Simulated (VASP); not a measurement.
# InCuO (P4/mmm) in VASP: further runs

InCuO is run at these levels: PBE; tasks: single point.

Everything below comes from runs of VASP 6.6.1. Logs are shortened: lines on timing, memory, paths and dates and some standing lists are left out, and cuts for length are marked.

## Step 1: The cell of the first run

The structure is tetragonal, space group P4/mmm (No. 123). Conventional cell: a = 3.826 Å, b = 3.826 Å, c = 3.647 Å, α = 90.00°, β = 90.00°, γ = 90.00°. In (site symmetry 4/mmm) has 4 O at 2.71 Å and 8 Cu at 3.26 Å and 6 In at 3.65 to 3.83 Å within 3.9 Å. Within 2.4 Å of Cu (site symmetry 4/mmm) lie 2 O at 1.82 Å. Within 2.4 Å of O (site symmetry 4/mmm) lie 2 Cu at 1.82 Å.

## Step 2: Single point, PBE

INCAR

```
ALGO = Normal
EDIFF = 1E-6
ENCUT = 520
GGA = PE
ISIF = 2
ISMEAR = 0
LASPH = T
LCHARG = F
LREAL = F
LWAVE = F
NBANDS = 39
NELM = 60
PREC = Accurate
SIGMA = 0.2
```

KPOINTS

```
k-points
0
Gamma
  6 6 4
```

POSCAR

```
InCuO
1.0
    3.8258957734      0.0000000000      0.0000000000
    0.0000000000      3.8258957734      0.0000000000
    0.0000000000      0.0000000000      7.2933848521
In Cu O
2 2 2
Direct
    0.5000000000      0.5000000000      0.2500000000
    0.5000000000      0.5000000000      0.7500000000
    0.0000000000      0.0000000000      0.0000000000
    0.0000000000      0.0000000000      0.5000000000
    0.0000000000      0.0000000000      0.2500000000
    1.0000000000      0.0000000000      0.7500000000
```

Potentials or basis: VASP PAW PBE potentials, release 64 (In_d, Cu, O).

Launch:

```
$ cat potpaw_PBE.64/In_d/POTCAR potpaw_PBE.64/Cu/POTCAR potpaw_PBE.64/O/POTCAR > POTCAR
$ mpirun -np 1 vasp_std > vasp.out
```

OUTCAR:

```text
EDIFF = 1E-6
   ENCUT = 520
   GGA = PE
   ISIF = 2
   ISMEAR = 0
   LASPH = T
   LREAL = F
   NELM = 60
   PREC = Accurate

 ion  position               nearest neighbor table
   1  0.500  0.500  0.250-   5 2.71   5 2.71   5 2.71   5 2.71   4 3.26   4 3.26   3 3.26   4 3.26
                             3 3.26   3 3.26   4 3.26   3 3.26   2 3.65   2 3.65
   2  0.500  0.500  0.750-   6 2.71   6 2.71   6 2.71   6 2.71   4 3.26   4 3.26   3 3.26   4 3.26
                             3 3.26   3 3.26   4 3.26   3 3.26   1 3.65   1 3.65
   3  0.000  0.000  0.000-   5 1.82   6 1.82   1 3.26   2 3.26   1 3.26   2 3.26   1 3.26   2 3.26
                             1 3.26   2 3.26
   4  0.000  0.000  0.500-   5 1.82   6 1.82   1 3.26   2 3.26   1 3.26   2 3.26   1 3.26   2 3.26
                             1 3.26   2 3.26
   5  0.000  0.000  0.250-   3 1.82   4 1.82   1 2.71   1 2.71   1 2.71   1 2.71
   6  0.000  0.000  0.750-   3 1.82   4 1.82   2 2.71   2 2.71   2 2.71   2 2.71

  LATTYP: Found a simple tetragonal cell.
 ALAT       =     3.8258957734
 C/A-ratio  =     1.9063208420

  Lattice vectors:

 A1 = (   3.8258957734,   0.0000000000,   0.0000000000)
 A2 = (   0.0000000000,   3.8258957734,   0.0000000000)
 A3 = (   0.0000000000,   0.0000000000,   7.2933848521)

Analysis of symmetry for initial positions (statically):
=====================================================================
 Subroutine PRICEL returns following result:

  LATTYP: Found a simple tetragonal cell.
 ALAT       =     3.8258957734
 C/A-ratio  =     0.9531604210

  Lattice vectors:

 A1 = (   3.8258957734,   0.0000000000,   0.0000000000)
 A2 = (   0.0000000000,   3.8258957734,   0.0000000000)
 A3 = (   0.0000000000,   0.0000000000,   3.6466924260)

   2 primitive cells build up your supercell.

 Routine SETGRP: Setting up the symmetry group for a
 simple tetragonal supercell.

 Subroutine GETGRP returns: Found 16 space group operations
 (whereof 16 operations were pure point group operations)
 out of a pool of 16 trial point group operations.

The static configuration has the point symmetry D_4h.

Analysis of symmetry for dynamics (positions and initial velocities):
=====================================================================
 Subroutine PRICEL returns following result:

  LATTYP: Found a simple tetragonal cell.
 ALAT       =     3.8258957734
[... 118 lines left out ...]
   NELM   =     60;   NELMIN=  2; NELMDL= -5     # of ELM steps
   EDIFF  = 0.1E-05   stopping-criterion for ELM
   LREAL  =      F    real-space projection
   EDIFFG = 0.1E-04   stopping-criterion for IOM
   NSW    =      0    number of steps for IOM
   IBRION =     -1    ionic relax: 0-MD 1-quasi-New 2-CG
   NFREE  =      0    steps in history (QN), initial steepest desc. (CG)
   ISIF   =      2    stress and relaxation
   ISYM   =      2    0-nonsym 1-usesym 2-fastsym
   POTIM  = 0.5000    time-step for ionic-motion
   TEBEG  =    0.0;   TEEND  =   0.0 temperature during run
   PSTRESS=    0.0 pullay stress
   NELECT =      60.0000    total number of electrons
   NUPDOWN=      -1.0000    fix difference up-down
   EMIN   =  10.00;   EMAX   =-10.00  energy-range for DOS
   EFERMI =   0.00;   METHOD = LEGACY
   ISMEAR =     0;   SIGMA  =   0.20  broadening in eV -4-tet -1-fermi 0-gaus
   EFERMI_NEDOS =   21; number of points for ismear=-14 and -15
   IALGO  =     38    algorithm
   IMIX   =      4    mixing-type and parameters
     AMIX     =   0.40;   BMIX     =  1.00
     AMIX_MAG =   1.60;   BMIX_MAG =  1.00
  volume/ion in A,a.u.               =      17.79       120.07
  Fermi-wavevector in a.u.,A,eV,Ry     =   1.351015  2.553048 24.833912  1.825241
  Thomas-Fermi vector in A             =   2.478472
   LORBIT       =      0    0 simple, 1 ext, 2 COOP (PROOUT), +10 PAW based schemes
   GGA     = PE    functional components
   LHFCALC =     F    Hartree Fock is set to
   AEXX    =    0.0000 exact exchange contribution
   IVDW    =     0    specifies the selected vdW correction
   LEPSILON=     F    determine dielectric tensor
   LRPA    =     F    only Hartree local field effects (RPA)
 non-spin polarized calculation
 Gauss-broadening in eV      SIGMA  =   0.20
  energy-cutoff  :      520.00
  volume of cell :      106.76
 maximum number of plane-waves:      2896
   NGX = 15   NGY = 15   NGZ = 27

 number of electron      59.9999909 magnetization

 Free energy of the ion-electron system (eV)
  ---------------------------------------------------
  ext. energy  EPLUGINS =         0.00000000
  ---------------------------------------------------
  free energy    TOTEN  =       -24.94756841 eV

  energy without entropy =      -24.91926590  energy(sigma->0) =      -24.93341715

 E-fermi :   5.2991     XC(G=0): -10.1907

 val. band max:        5.2873427679   @ k =   0.3333   0.1667   0.0000
 cond. band min:       5.3741441695   @ k =   0.3333   0.1667   0.0000
 fundamental gap:      0.0868014016
 Fermi energy:         5.2991167869

 k-point     1 :       0.0000    0.0000    0.0000
  band No.  band energies     occupation
      1     -13.4895      2.00000
      2     -13.0936      2.00000
      3      -8.9439      2.00000
      4      -8.9403      2.00000
      5      -8.9338      2.00000
      6      -8.9007      2.00000
[... 997 lines left out ...]
     38      11.1803      0.00000
     39      13.8441      0.00000

 [... further k-points ...]

------------------------ aborting loop because EDIFF is reached ----------------------------------------

  FORCE on cell =-STRESS in cart. coord.  units (eV):
  Direction    XX          YY          ZZ          XY          YZ          ZX
  --------------------------------------------------------------------------------------
  -------------------------------------------------------------------------------------
  Total        0.0136238      0.0136238      0.7583007      0.0000000     -0.0000000      0.0000000
  in kB        0.2044620      0.2044620     11.3803765      0.0000000     -0.0000000      0.0000000
  external PRESSURE =       3.9297668 kB  Pullay stress =       0.0000000 kB

 VOLUME and BASIS-vectors are now :
 -----------------------------------------------------------------------------
  energy-cutoff  :      520.00
  volume of cell :      106.76
      direct lattice vectors                 reciprocal lattice vectors
     3.825895773  0.000000000  0.000000000     0.261376697  0.000000000  0.000000000
     0.000000000  3.825895773  0.000000000     0.000000000  0.261376697  0.000000000
     0.000000000  0.000000000  7.293384852     0.000000000  0.000000000  0.137110549

 POSITION                                       TOTAL-FORCE (eV/Angst)
 -----------------------------------------------------------------------------------
      1.91295      1.91295      1.82335         0.000000      0.000000     -0.000000
      1.91295      1.91295      5.47004        -0.000000      0.000000      0.000000
      0.00000      0.00000      0.00000         0.000000     -0.000000      0.000000
      0.00000      0.00000      3.64669         0.000000     -0.000000      0.000000
      0.00000      0.00000      1.82335         0.000000     -0.000000      0.000000
      0.00000      0.00000      5.47004         0.000000     -0.000000      0.000000
 -----------------------------------------------------------------------------------
    total drift:                                0.000000      0.000000      0.000000

  FREE ENERGIE OF THE ION-ELECTRON SYSTEM (eV)
  ---------------------------------------------------
  free  energy   TOTEN  =       -24.9475684125 eV

  energy  without entropy=      -24.9192658953  energy(sigma->0) =      -24.93341715
```

OSZICAR:

```text
N       E                     dE             d eps       ncg     rms          rms(c)
DAV:   1     0.645094413077E+03    0.64509E+03   -0.27944E+04  2371   0.219E+03
DAV:   2     0.869869754809E+02   -0.55811E+03   -0.53312E+03  2368   0.503E+02
DAV:   3    -0.229908163014E+02   -0.10998E+03   -0.10460E+03  3037   0.227E+02
DAV:   4    -0.314264496594E+02   -0.84356E+01   -0.83154E+01  3478   0.662E+01
DAV:   5    -0.315721848648E+02   -0.14574E+00   -0.14567E+00  3344   0.983E+00    0.191E+01
DAV:   6    -0.304768119744E+02    0.10954E+01   -0.73681E+01  3361   0.128E+02    0.161E+01
DAV:   7    -0.248768628292E+02    0.55999E+01   -0.18462E+01  3146   0.895E+01    0.550E+00
DAV:   8    -0.249746382363E+02   -0.97775E-01   -0.39435E+00  3642   0.172E+01    0.182E+00
DAV:   9    -0.249553715256E+02    0.19267E-01   -0.13163E-01  3588   0.418E+00    0.129E+00
DAV:  10    -0.249507963509E+02    0.45752E-02   -0.27761E-02  3693   0.251E+00    0.455E-01
DAV:  11    -0.249479291988E+02    0.28672E-02   -0.24714E-02  3460   0.265E+00    0.274E-01
DAV:  12    -0.249475954970E+02    0.33370E-03   -0.48348E-03  3400   0.117E+00    0.148E-01
DAV:  13    -0.249475599163E+02    0.35581E-04   -0.42081E-04  3724   0.304E-01    0.358E-02
DAV:  14    -0.249475788764E+02   -0.18960E-04   -0.14177E-04  3826   0.132E-01    0.320E-02
DAV:  15    -0.249475685854E+02    0.10291E-04   -0.35155E-05  3908   0.821E-02    0.159E-02
DAV:  16    -0.249475684125E+02    0.17292E-06   -0.67363E-06  3275   0.224E-02
   1 F= -.24947568E+02 E0= -.24933417E+02  d E =-.283025E-01
```

It took 63 s on 1 thread of Intel Xeon 6975P-C (Granite Rapids), shared host; peak memory 0.26 GiB.

What came out:

```yaml
Free_energy: -24.9476 eV
Pressure: 0.4 GPa
Band_gap_on_the_k_mesh: zero (bands 30 and 31 overlap by 0.10 eV)
```

Caveat: spin-orbit coupling is left out, which moves the levels of the heavy elements.

## Step 3: Single point, PBE, collinear spin

INCAR

```
SYSTEM = InCuO
PREC     = Accurate       ! precision mode
ENCUT    = 520            ! plane-wave cutoff, eV
EDIFF    = 1E-6           ! SCF threshold, eV
ISMEAR   = 0              ! smearing method
SIGMA    = 0.1            ! smearing width, eV
LREAL    = .FALSE.        ! projectors in reciprocal space
LASPH    = .TRUE.         ! aspherical terms in the spheres
NELM     = 150            ! most SCF steps
ALGO     = Normal         ! electronic algorithm
ISIF     = 2              ! what is computed and relaxed
LWAVE    = .FALSE.        ! write WAVECAR
LCHARG   = .FALSE.        ! write CHGCAR
ISPIN    = 2              ! spin polarisation
MAGMOM   = 0 1 0          ! initial moments
LORBIT   = 11             ! projections on sites
LMAXMIX  = 4              ! l up to which the mixer works
GGA      = PE             ! functional
NBANDS   = 26             ! bands
```

KPOINTS

```
Automatic mesh
0
G
  6 6 6
  0 0 0
```

POSCAR

```
InCuO
1.0
    3.4884765100      0.0000000000      0.0000000000
    0.0000000000      3.4884765100      0.0000000000
    0.0000000000      0.0000000000      2.5667353200
In Cu O
1 1 1
Direct
    0.5000000000      0.5000000000      0.5000000000
    0.0000000000      0.0000000000      0.0000000000
    0.0000000000      0.0000000000      0.5000000000
```

Potentials or basis: VASP PAW PBE potentials, release 64 (In_d, Cu, O).

Launch:

```
$ cat potpaw_PBE.64/In_d/POTCAR potpaw_PBE.64/Cu/POTCAR potpaw_PBE.64/O/POTCAR > POTCAR
$ mpirun -np 1 vasp_std > vasp.out
```

Wall time 30 s (1 thread of Intel Xeon 6975P-C (Granite Rapids), shared host); peak memory 0.19 GiB.

It converged, with:

```
Free energy            : 4.2954 eV
Pressure               : 256.9 GPa
Band gap on the k mesh : zero (filled and empty bands overlap)
Net moment             : 0.00 μB per cell
```

Stress tensor (GPa, compression positive):
```
 71.65   0.00   0.00
  0.00  71.65   0.00
  0.00   0.00 627.50
```

Levels at points of the mesh, in eV from the Fermi level:
Spin up:
```
           k point  band 13  band 14  band 15  band 16  band 17  band 18
(0.00, 0.00, 0.00)    -6.67    -6.19    -2.17     3.00     3.00     4.46
(0.50, 0.00, 0.00)    -6.73    -6.18    -4.45     0.83     3.11     7.53
(0.50, 0.50, 0.00)    -6.08    -6.01    -4.02    -0.58    -0.58     9.93
(0.00, 0.00, 0.50)    -2.64    -0.14    -0.14     2.19     6.38     6.38
(0.50, 0.00, 0.50)    -4.04    -1.87     0.14     1.56     2.25     7.00
(0.50, 0.50, 0.50)    -0.99    -0.92    -0.92     0.01     1.37     1.37
```
Spin down:
```
           k point  band 12  band 13  band 14  band 15  band 16  band 17  band 18  band 19
(0.00, 0.00, 0.00)    -7.32    -6.67    -6.19    -2.17     3.00     3.00     4.46    11.15
(0.50, 0.00, 0.00)    -7.34    -6.73    -6.18    -4.45     0.83     3.11     7.53    10.73
(0.50, 0.50, 0.00)    -7.35    -6.08    -6.01    -4.02    -0.58    -0.58     9.93    15.41
(0.00, 0.00, 0.50)    -6.14    -2.64    -0.14    -0.14     2.18     6.38     6.38     7.89
(0.50, 0.00, 0.50)    -4.62    -4.04    -1.87     0.14     1.56     2.25     7.00     7.05
(0.50, 0.50, 0.50)    -3.29    -0.99    -0.92    -0.92     0.01     1.37     1.37     5.11
```

Caveat: the k points lie up to 0.41 Å⁻¹ apart, too coarse for converged energies and pressures of a metal; atoms lie so close that the PAW spheres overlap strongly, which falsifies energies and pressures; spin-orbit coupling is left out, which moves the levels of the heavy elements. With open d or f shells a metallic result of PBE can be an artefact of self-interaction; +U or a hybrid may open a gap.

## Step 4: Single point, PBE

INCAR

```
PREC     = Accurate       # precision mode
ENCUT    = 520            # plane-wave cutoff, eV
EDIFF    = 1E-7           # SCF threshold, eV
ISMEAR   = 0              # smearing method
SIGMA    = 0.1            # smearing width, eV
LREAL    = F              # projectors in reciprocal space
LASPH    = T              # aspherical terms in the spheres
NELM     = 80             # most SCF steps
ALGO     = Normal         # electronic algorithm
ISIF     = 2              # what is computed and relaxed
LWAVE    = F              # write WAVECAR
LCHARG   = F              # write CHGCAR
GGA      = PE             # functional
NBANDS   = 22             # bands
```

KPOINTS

```
Automatic mesh
0
Gamma
  12 12 12
```

POSCAR

```
InCuO
1.0
    3.8258957734      0.0000000000      0.0000000000
    0.0000000000      3.8258957734      0.0000000000
    0.0000000000      0.0000000000      3.6466924260
In Cu O
1 1 1
Direct
    0.5000000000      0.5000000000      0.5000000000
    0.0000000000      0.0000000000      0.0000000000
    0.0000000000      0.0000000000      0.5000000000
```

Launch:

```
$ cat potpaw_PBE.64/In_d/POTCAR potpaw_PBE.64/Cu/POTCAR potpaw_PBE.64/O/POTCAR > POTCAR
$ mpirun -np 1 vasp_std > vasp.out
```

Run time: 90 s. Hardware: 1 thread of Intel Xeon 6975P-C (Granite Rapids), shared host; peak memory 0.34 GiB.

The run converged. Its results:

| Quantity | Value |
| --- | --- |
| Free energy | -12.4770 eV |
| Pressure | 0.3 GPa |
| Band gap on the k mesh | zero (bands 15 and 16 overlap by 0.15 eV) |

Stress tensor (GPa, compression positive):
```
-0.14  0.00  0.00
 0.00 -0.14  0.00
 0.00  0.00  1.05
```

Levels at points of the mesh, in eV from the Fermi level:
```
           k point  band 12  band 13  band 14  band 15  band 16  band 17  band 18  band 19
(0.00, 0.00, 0.00)    -2.43    -2.43    -2.27    -1.44     4.22     5.24     5.24     5.55
(0.50, 0.00, 0.00)    -2.44    -2.43    -2.15    -0.82     0.34     5.17     6.14     6.74
(0.50, 0.50, 0.00)    -2.49    -2.17    -2.02    -1.52     2.38     2.38     4.02     7.21
(0.00, 0.00, 0.50)    -2.48    -2.27    -0.71    -0.71     1.99     6.62     6.62     7.77
(0.50, 0.00, 0.50)    -1.75    -1.50    -1.47    -0.59     0.70     2.22     5.21     6.41
(0.50, 0.50, 0.50)    -1.69    -1.21    -0.93    -0.93     1.34     2.48     2.48     5.02
```

Caveat: spin-orbit coupling is left out, which moves the levels of the heavy elements.

## Step 5: Single point, PBE, collinear spin

INCAR

```
SYSTEM = InCuO
PREC     = Accurate       ! precision mode
ENCUT    = 520            ! plane-wave cutoff, eV
EDIFF    = 1E-7           ! SCF threshold, eV
ISMEAR   = 0              ! smearing method
SIGMA    = 0.1            ! smearing width, eV
LREAL    = .FALSE.        ! projectors in reciprocal space
LASPH    = .TRUE.         ! aspherical terms in the spheres
NELM     = 150            ! most SCF steps
ALGO     = Normal         ! electronic algorithm
ISIF     = 2              ! what is computed and relaxed
LWAVE    = .FALSE.        ! write WAVECAR
LCHARG   = .FALSE.        ! write CHGCAR
ISPIN    = 2              ! spin polarisation
MAGMOM   = 0 1 0          ! initial moments
LORBIT   = 11             ! projections on sites
LMAXMIX  = 4              ! l up to which the mixer works
GGA      = PE             ! functional
NBANDS   = 26             ! bands
```

KPOINTS

```
Automatic mesh
0
G
  6 6 6
  0 0 0
```

POSCAR

```
InCuO
1.0
    3.8386899393      0.0000000000      0.0000000000
    0.0000000000      3.8386899393      0.0000000000
    0.0000000000      0.0000000000      3.6431208131
In Cu O
1 1 1
Direct
    0.5000000000      0.5000000000      0.5000000000
    0.0000000000      0.0000000000      0.0000000000
    0.0000000000      0.0000000000      0.5000000000
```

Launch:

```
$ cat potpaw_PBE.64/In_d/POTCAR potpaw_PBE.64/Cu/POTCAR potpaw_PBE.64/O/POTCAR > POTCAR
$ mpirun -np 1 vasp_std > vasp.out
```

It took 60 s on 1 thread of Intel Xeon 6975P-C (Granite Rapids), shared host; peak memory 0.24 GiB.

It converged, with:

```
Free energy                                           : -12.4709 eV
Pressure                                              : 0.3 GPa
Band gap on the k mesh                                : zero (filled and empty bands overlap)
Net moment                                            : 0.00 μB per cell
Valence electrons inside the program's atomic spheres : In 11.21; Cu 9.98; O 4.96
```

Stress tensor (GPa, compression positive):
```
-0.13  0.00  0.00
 0.00 -0.13  0.00
 0.00  0.00  1.10
```

Levels at points of the mesh, in eV from the Fermi level:
Spin up:
```
           k point  band 11  band 12  band 13  band 14  band 15  band 16  band 17  band 18  band 19  band 20
(0.00, 0.00, 0.00)    -2.56    -2.46    -2.46    -2.31    -1.47     4.20     5.17     5.17     5.54     6.51
(0.50, 0.00, 0.00)    -2.59    -2.47    -2.46    -2.19    -0.86     0.31     5.09     6.12     6.71     6.90
(0.50, 0.50, 0.00)    -2.52    -2.52    -2.21    -2.06    -1.57     2.34     2.34     3.98     7.19    10.33
(0.00, 0.00, 0.50)    -3.29    -2.51    -2.30    -0.72    -0.72     1.95     6.56     6.56     7.68     7.68
(0.50, 0.00, 0.50)    -2.37    -1.78    -1.54    -1.49    -0.60     0.66     2.19     5.19     6.34     7.89
(0.50, 0.50, 0.50)    -2.20    -1.73    -1.25    -0.95    -0.95     1.28     2.46     2.46     4.96     4.96
```
Spin down:
```tsv
k point	band 11	band 12	band 13	band 14	band 15	band 16	band 17	band 18	band 19	band 20
(0.00, 0.00, 0.00)	-2.56	-2.46	-2.46	-2.31	-1.47	4.20	5.17	5.17	5.54	6.51
(0.50, 0.00, 0.00)	-2.59	-2.47	-2.46	-2.19	-0.86	0.31	5.09	6.12	6.71	6.90
(0.50, 0.50, 0.00)	-2.52	-2.52	-2.21	-2.06	-1.57	2.34	2.34	3.98	7.19	10.33
(0.00, 0.00, 0.50)	-3.29	-2.51	-2.30	-0.72	-0.72	1.95	6.56	6.56	7.68	7.68
(0.50, 0.00, 0.50)	-2.37	-1.78	-1.54	-1.49	-0.60	0.66	2.19	5.19	6.34	7.89
(0.50, 0.50, 0.50)	-2.20	-1.73	-1.25	-0.95	-0.95	1.28	2.46	2.46	4.96	4.96
```

Caveat: spin-orbit coupling is left out, which moves the levels of the heavy elements. With open d or f shells a metallic result of PBE can be an artefact of self-interaction; +U or a hybrid may open a gap.

## Step 6: Summary

```csv
spin,cell,k mesh,smearing,gap on the mesh (eV),pressure (GPa),moment (μB)
off,"a = 3.826, b = 3.826, c = 7.293 Å, 6 atoms, atomic positions A",6 × 6 × 4,gaussian 0.2 eV,none,0.4,-
collinear,"a = 3.488, b = 3.488, c = 2.567 Å, 3 atoms, atomic positions B",6 × 6 × 6,gaussian 0.1 eV,none,256.9,0.00
off,"a = 3.826, b = 3.826, c = 3.647 Å, 3 atoms, atomic positions B",12 × 12 × 12,gaussian 0.1 eV,none,0.3,-
collinear,"a = 3.839, b = 3.839, c = 3.643 Å, 3 atoms, atomic positions B",6 × 6 × 6,gaussian 0.1 eV,none,0.3,0.00
```

Alike in all rows: task single point; level PBE; potentials or basis VASP PAW PBE potentials, release 64 (In_d, Cu, O); cutoff (eV) 520.

Caveats: some runs use coarse meshes; spin-orbit coupling is left out, which moves the levels of the heavy elements; atoms lie so close that the PAW spheres overlap strongly, which falsifies energies and pressures (at least some runs).

Total energies depend on the potentials used, so only differences within one code and one set of settings carry meaning.

The gap in the log of VASP goes by the Fermi energy; the results here count the filled bands.